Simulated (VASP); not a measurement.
# Li8Nb8CuO24 (a cell with a defect) in VASP: notebook

The runs below take Li8Nb8CuO24 (a cell with a defect) through single point, relaxation of the atoms, with PBE.

Program: VASP 6.6.1. These are calculated values, not measurements. Logs are shortened: lines on timing, memory, paths and dates and some standing lists are left out, and cuts for length are marked.

### 1 The cell of the first run

The cell holds a defect, 41 atoms: a = 5.550 Å, b = 11.101 Å, c = 11.101 Å, α = 55.75°, β = 55.75°, γ = 55.75°.

### 2 Single point, PBE, collinear spin

INCAR reads:

```
PREC     = Accurate       # precision mode
ENCUT    = 520            # plane-wave cutoff, eV
EDIFF    = 1E-7           # SCF threshold, eV
ISMEAR   = -1             # smearing method
SIGMA    = 0.01           # smearing width, eV
LREAL    = Auto         
LASPH    = T              # aspherical terms in the spheres
NELM     = 150            # most SCF steps
ALGO     = Normal         # electronic algorithm
ISIF     = 2              # what is computed and relaxed
LWAVE    = F              # write WAVECAR
LCHARG   = F              # write CHGCAR
ISPIN    = 2              # spin polarisation
MAGMOM   = 0 0 0 0 0 0 0 0 0.06 0.04 0.08 0.06 0.06 0.1 0.07 0.06 0 0 0 0 0 0 -0.01 0 0 0 -0.01 0 -0.01 -0.01 0 0.01 -0.01 -0.01 0 0 0 0 -0.01 0 0 # initial moments
LORBIT   = 11             # projections on sites
NUPDOWN  = 1.0            # fixed moment
LMAXMIX  = 4              # l up to which the mixer works
GGA      = PE             # functional
NBANDS   = 172            # bands
```

KPOINTS reads:

```
Automatic mesh
0
Gamma
  1 1 1
  0.25 0.25 0.25
```

POSCAR reads:

```
Li8Nb8CuO24
1.0
    2.5949501400      1.4981951600      4.6722232500
   -5.1899002700      2.9963903200      9.3444465000
    0.0000000000     -5.9927806400      9.3444465000
Li Nb O Cu
8 8 24 1
Direct
    0.6814646375      0.3595241561      0.3204196553
    0.2189495277      0.1141714158      0.1108509041
    0.7206916613      0.3681382886      0.8564543934
    0.2304676671      0.1134135499      0.6082570572
    0.7168819362      0.8622126774      0.3624453460
    0.2240419244      0.6133957459      0.1086021707
    0.7177865782      0.8625366144      0.8610677953
    0.2357554841      0.6201441944      0.6142822226
    1.0225410584      0.5154147785      0.4972849871
    0.4952060494      0.2490703819      0.2465157173
    0.9946612534      0.5119651792      0.9976011796
    0.4918980866      0.2556213882      0.7641200638
    0.9908815388      1.0065299191      0.5008800524
    0.5005827953      0.7643944315      0.2487832332
    1.0140600385      1.0040957006      0.9948692559
    0.4920912242      0.7549121593      0.7538317970
    0.2819218529      0.3243532882      0.4399727871
    0.6422620371      0.4426920098      0.1283619781
    0.8802569075      0.1403145275      0.3186402278
    0.3881765500      0.0686139381      0.3875415160
    0.7708886844      0.1926015034      0.0687750803
    0.1195544759      0.3862489720      0.2034609370
    0.2846153994      0.3187629180      0.9465437625
    0.6544110396      0.4478964198      0.6411261033
    0.9044929935      0.1382641508      0.8161574537
    0.3900680076      0.0696617988      0.8932678582
    0.7794840524      0.1815825628      0.5807972145
    0.1522036948      0.3895448491      0.6960915311
    0.2820846188      0.8233278103      0.4411120837
    0.6510612229      0.9429479192      0.1319185866
    0.9041894721      0.6465520259      0.3177185045
    0.4190346372      0.5621216248      0.3908890930
    0.7765893194      0.6884814560      0.0748612056
    0.1439567614      0.8886328710      0.1949711704
    0.2873088451      0.8186928516      0.9430458150
    0.6383585779      0.9442600201      0.6363605193
    0.8944028109      0.6405534576      0.8169792675
    0.3879780480      0.5693884635      0.8909317621
    0.7842084036      0.6944795642      0.5720282447
    0.1415829236      0.8827801042      0.6948667534
    0.8200961289      0.3897482558      0.4486900077
```

Potentials or basis: VASP PAW PBE potentials, release 64 (Li_sv, Nb_sv, O, Cu).

Command:

```bash
$ cat potpaw_PBE.64/Li_sv/POTCAR potpaw_PBE.64/Nb_sv/POTCAR potpaw_PBE.64/O/POTCAR potpaw_PBE.64/Cu/POTCAR > POTCAR
$ mpirun -np 1 vasp_std > vasp.out
```

OUTCAR:

```text
PREC = Accurate
   ENCUT = 520
   EDIFF = 1E-7
   ISMEAR = -1
   LREAL = Auto
   LASPH = T
   NELM = 150
   ISIF = 2
   ISPIN = 2
   LORBIT = 11
   NUPDOWN = 1.0
   GGA = PE

 ion  position               nearest neighbor table
   1  0.681  0.360  0.320-  18 1.88  17 1.98  19 2.04  22 2.12  41 2.19  32 2.19  10 2.60
   2  0.219  0.114  0.111-  23 2.03  19 2.05  30 2.10  26 2.28
   3  0.721  0.368  0.856-  38 2.02  28 2.08  21 2.09  24 2.21
   4  0.230  0.113  0.608-  36 2.02  25 2.03  17 2.07
   5  0.717  0.862  0.362-  20 2.02  39 2.08  34 2.09  31 2.24  29 2.27
   6  0.224  0.613  0.109-  35 2.04  18 2.04  31 2.06
   7  0.718  0.863  0.861-  26 2.05  40 2.06  33 2.11  35 2.27
   8  0.236  0.620  0.614-  37 2.00  29 2.02  24 2.07
   9  0.023  0.515  0.497-  31 1.91  24 2.00  17 2.01  39 2.01  32 2.04  28 2.13  41 2.61
  10  0.495  0.249  0.247-  21 1.88  20 1.89  22 1.90  19 2.14  18 2.15  17 2.18   1 2.60
  11  0.995  0.512  0.998-  37 1.87  18 1.94  23 1.99  33 2.02  38 2.09  22 2.18
  12  0.492  0.256  0.764-  28 1.88  26 1.93  23 2.00  27 2.03  25 2.14  24 2.18  41 2.79
  13  0.991  0.007  0.501-  36 1.90  19 1.91  29 1.95  27 2.04  20 2.13  40 2.15
  14  0.501  0.764  0.249-  34 1.87  33 1.96  30 2.01  32 2.02  29 2.05  31 2.20
  15  0.014  0.004  0.995-  25 1.88  35 1.92  30 1.94  26 2.07  21 2.09  34 2.16
  16  0.492  0.755  0.754-  40 1.87  38 1.93  39 1.94  35 2.07  36 2.10  37 2.16
  17  0.282  0.324  0.440-   1 1.98   9 2.01   4 2.07  10 2.18  41 2.19
[... 8 lines left out ...]
  26  0.390  0.070  0.893-  12 1.93   7 2.05  15 2.07   2 2.28
  27  0.779  0.182  0.581-  41 1.99  12 2.03  13 2.04
  28  0.152  0.390  0.696-  12 1.88   3 2.08   9 2.13
  29  0.282  0.823  0.441-  13 1.95   8 2.02  14 2.05   5 2.27
  30  0.651  0.943  0.132-  15 1.94  14 2.01   2 2.10
  31  0.904  0.647  0.318-   9 1.91   6 2.06  14 2.20   5 2.24
  32  0.419  0.562  0.391-  14 2.02   9 2.04  41 2.11   1 2.19
  33  0.777  0.688  0.075-  14 1.96  11 2.02   7 2.11
  34  0.144  0.889  0.195-  14 1.87   5 2.09  15 2.16
  35  0.287  0.819  0.943-  15 1.92   6 2.04  16 2.07   7 2.27
  36  0.638  0.944  0.636-  13 1.90   4 2.02  16 2.10
  37  0.894  0.641  0.817-  11 1.87   8 2.00  16 2.16
  38  0.388  0.569  0.891-  16 1.93   3 2.02  11 2.09
  39  0.784  0.694  0.572-  16 1.94   9 2.01   5 2.08
  40  0.142  0.883  0.695-  16 1.87   7 2.06  13 2.15
  41  0.820  0.390  0.449-  27 1.99  32 2.11  24 2.12   1 2.19  17 2.19  22 2.26   9 2.61  12 2.79

  LATTYP: Found a base centered monoclinic cell.
 ALAT       =    15.1977748256
 B/A-ratio  =     0.6829815986
 C/A-ratio  =     0.3652177898
 COS(beta)  =    -0.0918250328

  Lattice vectors:

 A1 = (   7.7848504100,  -1.4981951600,  -4.6722232500)
 A2 = (   2.5949501400,   7.4909758000,  -4.6722232500)
 A3 = (   2.5949501400,   1.4981951600,   4.6722232500)

Analysis of symmetry for initial positions (statically):
=====================================================================
 Subroutine PRICEL returns:
 Original cell was already a primitive cell.

 Routine SETGRP: Setting up the symmetry group for a
 base centered monoclinic supercell.

 Subroutine GETGRP returns: Found  1 space group operations
 (whereof  1 operations were pure point group operations)
 out of a pool of  4 trial point group operations.

The static configuration has the point symmetry C_1 .

Analysis of symmetry for dynamics (positions and initial velocities):
=====================================================================
 Subroutine PRICEL returns:
 Original cell was already a primitive cell.

 Routine SETGRP: Setting up the symmetry group for a
 base centered monoclinic supercell.

 Subroutine GETGRP returns: Found  1 space group operations
 (whereof  1 operations were pure point group operations)
 out of a pool of  4 trial point group operations.

The dynamic configuration has the point symmetry C_1 .

Analysis of structural, dynamic, and magnetic symmetry:
=====================================================================
 Subroutine PRICEL returns:
 Original cell was already a primitive cell.

 Routine SETGRP: Setting up the symmetry group for a
 base centered monoclinic supercell.
[... 148 lines left out ...]
   NGXF,Y,Z  is equivalent  to a cutoff of  25.16, 25.16, 25.16 a.u.
 SYSTEM =  unknown system
   PREC   = accura    normal or accurate (medium, high low for compatibility)
   ISTART =      0    job   : 0-new  1-cont  2-samecut
   ICHARG =      2    charge: 1-file 2-atom 10-const
   ISPIN  =      2    spin polarized calculation?
   LNONCOLLINEAR =      F non collinear calculations
   LSORBIT =      F    spin-orbit coupling
   LASPH  =      T    aspherical Exc in radial PAW
   ENCUT  =  520.0 eV  38.22 Ry    6.18 a.u.  10.32 20.64 20.64*2*pi/ulx,y,z
   NELM   =    150;   NELMIN=  2; NELMDL= -5     # of ELM steps
   EDIFF  = 0.1E-06   stopping-criterion for ELM
   LREAL  =      T    real-space projection
   EDIFFG = 0.1E-05   stopping-criterion for IOM
   NSW    =      0    number of steps for IOM
   IBRION =     -1    ionic relax: 0-MD 1-quasi-New 2-CG
   NFREE  =      0    steps in history (QN), initial steepest desc. (CG)
   ISIF   =      2    stress and relaxation
   ISYM   =      2    0-nonsym 1-usesym 2-fastsym
   POTIM  = 0.5000    time-step for ionic-motion
   TEBEG  =    0.0;   TEEND  =   0.0 temperature during run
   PSTRESS=    0.0 pullay stress
   NELECT =     283.0000    total number of electrons
   NUPDOWN=       1.0000    fix difference up-down
   EMIN   =  10.00;   EMAX   =-10.00  energy-range for DOS
   EFERMI =   0.00;   METHOD = LEGACY
   ISMEAR =    -1;   SIGMA  =   0.01  broadening in eV -4-tet -1-fermi 0-gaus
   EFERMI_NEDOS =   21; number of points for ismear=-14 and -15
   IALGO  =     38    algorithm
   IMIX   =      4    mixing-type and parameters
     AMIX     =   0.40;   BMIX     =  1.00
     AMIX_MAG =   1.60;   BMIX_MAG =  1.00
  volume/ion in A,a.u.               =      10.63        71.75
  Fermi-wavevector in a.u.,A,eV,Ry     =   1.417510  2.678706 27.338670  2.009336
  Thomas-Fermi vector in A             =   2.538733
   LORBIT       =     11    0 simple, 1 ext, 2 COOP (PROOUT), +10 PAW based schemes
   GGA     = PE    functional components
   LHFCALC =     F    Hartree Fock is set to
   AEXX    =    0.0000 exact exchange contribution
   IVDW    =     0    specifies the selected vdW correction
   LEPSILON=     F    determine dielectric tensor
   LRPA    =     F    only Hartree local field effects (RPA)
 spin polarized calculation
  energy-cutoff  :      520.00
  volume of cell :      435.95
 maximum number of plane-waves:     11741
 NGX is ok and might be reduce to    42
   NGX = 21   NGY = 41   NGZ = 41

 number of electron     282.9999991 magnetization       1.0000085

 Free energy of the ion-electron system (eV)
  ---------------------------------------------------
  ext. energy  EPLUGINS =         0.00000000
  ---------------------------------------------------
  free energy    TOTEN  =      -320.56097791 eV

  energy without entropy =     -320.56097790  energy(sigma->0) =     -320.56097791

 E-fermi :   5.9493     XC(G=0): -10.8686

 val. band max:        6.8819485901   @ k =   0.2500   0.2500   0.2500
 cond. band min:       7.1163215764   @ k =   0.2500   0.2500   0.2500
 fundamental gap:      0.2343729863
 Fermi energy:         7.0663494745

 spin component 1

 k-point     1 :       0.2500    0.2500    0.2500
  band No.  band energies     occupation
      1     -50.5414      1.00000
      2     -50.5375      1.00000
      3     -50.5194      1.00000
      4     -50.5137      1.00000
      5     -50.4913      1.00000
      6     -50.4804      1.00000
[... 145 lines left out ...]
    152       7.9758      0.00000
    153       8.0412      0.00000
 Fermi energy:         5.9493315975

 spin component 2

 k-point     1 :       0.2500    0.2500    0.2500
  band No.  band energies     occupation
      1     -50.4931      1.00000
      2     -50.4504      1.00000
      3     -50.4443      1.00000
      4     -50.4427      1.00000
      5     -50.4128      1.00000
      6     -50.3888      1.00000
[... 145 lines left out ...]
    152       8.0875      0.00000
    153       8.1685      0.00000
 [bands above 153 left out]

------------------------ aborting loop because EDIFF is reached ----------------------------------------

  FORCE on cell =-STRESS in cart. coord.  units (eV):
  Direction    XX          YY          ZZ          XY          YZ          ZX
  --------------------------------------------------------------------------------------
  -------------------------------------------------------------------------------------
  Total        2.7149107      3.6199796      8.3393820     -2.0505306     -0.9327809      0.2982786
  in kB        9.9777792     13.3040685     30.6487109     -7.5360643     -3.4281355      1.0962267
  external PRESSURE =      17.9768529 kB  Pullay stress =       0.0000000 kB

 VOLUME and BASIS-vectors are now :
 -----------------------------------------------------------------------------
  energy-cutoff  :      520.00
  volume of cell :      435.95
      direct lattice vectors                 reciprocal lattice vectors
     2.594950140  1.498195160  4.672223250     0.192681930  0.111244964  0.071343623
    -5.189900270  2.996390320  9.344446500    -0.096340965  0.055622482  0.035671811
     0.000000000 -5.992780640  9.344446500     0.000000000 -0.111244964  0.035671811

 POSITION                                       TOTAL-FORCE (eV/Angst)
 -----------------------------------------------------------------------------------
     -0.09753      0.17804      9.53765         0.008676     -0.015720      0.028827
     -0.02438      0.00583      3.12569        -0.001384     -0.004789     -0.001250
     -0.04044     -2.94972     14.81037         0.002683      0.007133     -0.003799
      0.00945     -2.96003      7.82041        -0.005395      0.005611     -0.002778
     -2.61452      1.48550     14.79318         0.005154      0.001634     -0.001924
     -2.60209      1.52280      7.79344         0.002773      0.004190     -0.004604
[... 33 lines left out ...]
     -4.21414     -1.30691     15.40374        -0.004046      0.008163     -0.003505
      0.10535     -0.29240     11.66641        -0.007634      0.028986     -0.002698
 -----------------------------------------------------------------------------------
    total drift:                                0.000673      0.003152     -0.005692

  FREE ENERGIE OF THE ION-ELECTRON SYSTEM (eV)
  ---------------------------------------------------
  free  energy   TOTEN  =      -320.5609779076 eV

  energy  without entropy=     -320.5609779038  energy(sigma->0) =     -320.56097791

 total charge

# of ion       s       p       d       tot
------------------------------------------
    1        2.030   0.079   0.000   2.109
    2        2.013   0.046   0.000   2.059
    3        2.013   0.045   0.000   2.058
    4        2.014   0.046   0.000   2.059
    5        2.013   0.046   0.000   2.059
    6        2.013   0.046   0.000   2.059
[... 33 lines left out ...]
   40        1.572   3.495   0.000   5.066
   41        0.305   0.332   9.353   9.991
--------------------------------------------------
tot         71.710 133.689  26.004 231.403

 magnetization (x)

# of ion       s       p       d       tot
------------------------------------------
    1        0.000   0.000   0.000   0.000
    2       -0.000   0.000   0.000   0.000
    3       -0.000   0.000   0.000   0.000
    4       -0.000   0.000   0.000   0.000
    5       -0.000   0.000   0.000   0.000
    6        0.000   0.000   0.000   0.000
[... 33 lines left out ...]
   40       -0.000  -0.004   0.000  -0.004
   41        0.001   0.001  -0.000   0.001
--------------------------------------------------
tot          0.005  -0.048   0.853   0.810
```

Run time: 17 min. Hardware: 1 thread of Intel Xeon Platinum 8259CL at 2.50GHz (Skylake/Cascade Lake), shared host; peak memory 0.91 GiB.

What came out:

- Free energy: -320.5610 eV
- Largest force: 0.054 eV/Å
- Net moment: 1.00 μB per cell
- Site moments: Li +0.00; Nb +0.09, +0.06, +0.13, +0.10, +0.17, +0.12, +0.11 (each value once); O -0.00, +0.00, -0.01 (each value once); Cu +0.00 μB
- Valence electrons inside the program's atomic spheres: Li 2.11, 2.06 (each value once); Nb 10.41, 10.46, 10.42, 10.40 (each value once); O 5.05, 5.08, 5.07, 5.04, 5.06 (each value once); Cu 9.99

Forces on the atoms (eV/Å):
```
Li   0.009 -0.016  0.029
Li  -0.001 -0.005 -0.001
Li   0.003  0.007 -0.004
Li  -0.005  0.006 -0.003
Li   0.005  0.002 -0.002
Li   0.003  0.004 -0.005
Li   0.000  0.003 -0.006
Li   0.003 -0.003 -0.014
Nb   0.009 -0.020  0.040
Nb  -0.004  0.014  0.023
Nb   0.012 -0.007  0.023
Nb   0.002 -0.001  0.014
Nb  -0.010 -0.002  0.028
Nb   0.007  0.003  0.014
Nb  -0.001 -0.006  0.023
Nb   0.020  0.004  0.019
O   -0.005  0.002  0.001
O    0.006  0.023 -0.021
O    0.003 -0.013 -0.005
O   -0.014 -0.009 -0.013
O    0.011 -0.005 -0.010
O    0.002  0.017 -0.013
O   -0.008  0.013 -0.009
O    0.013 -0.014  0.018
O   -0.013 -0.004 -0.009
O   -0.013 -0.001 -0.003
O    0.020 -0.041 -0.029
O    0.010  0.012  0.002
O   -0.013  0.010  0.004
O    0.014  0.004 -0.008
O   -0.014  0.003 -0.005
O   -0.028  0.001 -0.017
O    0.013 -0.007 -0.013
O    0.000  0.015 -0.012
O   -0.003  0.010 -0.009
O    0.013 -0.008 -0.006
O   -0.013 -0.014 -0.007
O   -0.020  0.007 -0.006
O   -0.001 -0.022 -0.001
O   -0.004  0.008 -0.004
Cu  -0.008  0.029 -0.003
```

Caveat: the k points lie up to 1.14 Å⁻¹ apart, too coarse for converged energies, forces and pressures; the cutoff is under 1.25 times the usual one of these potentials, so pressure, stress and relaxed cells hold a basis-set (Pulay) error; the total moment is fixed, so each spin has its own Fermi level and the state may be an excited one.

[end of part 1 of 2]
